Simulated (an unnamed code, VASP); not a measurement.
**C: VASP beside the unnamed code**

```
C
1.0
     1.22931   -2.12857    0.00000
     1.22931    2.12857    0.00000
     0.00000    0.00000    6.64750
C
4
Direct
  0.08327 0.91673 0.75001
  0.58327 0.41673 0.24999
  0.91673 0.08327 0.24999
  0.41673 0.58327 0.75001
```

Alike in both runs: functional PBEsol; dispersion D3(BJ); k mesh 11 × 11 × 4; occupations fermi-dirac, width 0.15 eV; no spin polarisation.

The unnamed code relaxed the structure, and its values are those at the end. VASP's run is a single point on that final structure, the one shown.

|  | VASP | unnamed code |
| --- | --- | --- |
| version | VASP 6.6.1 | unnamed code |
| potentials or method | VASP PAW PBE potentials, release 64 (C), cutoff 520 eV | plane waves, PAW |
| valence electrons in the cell | 16 | 16 |

|  | VASP | unnamed code | unnamed code less VASP |
| --- | --- | --- | --- |
| pressure (GPa) | 0.7 | 0.0 | -0.66 |

VASP's potentials were made for PBE, not for PBEsol.
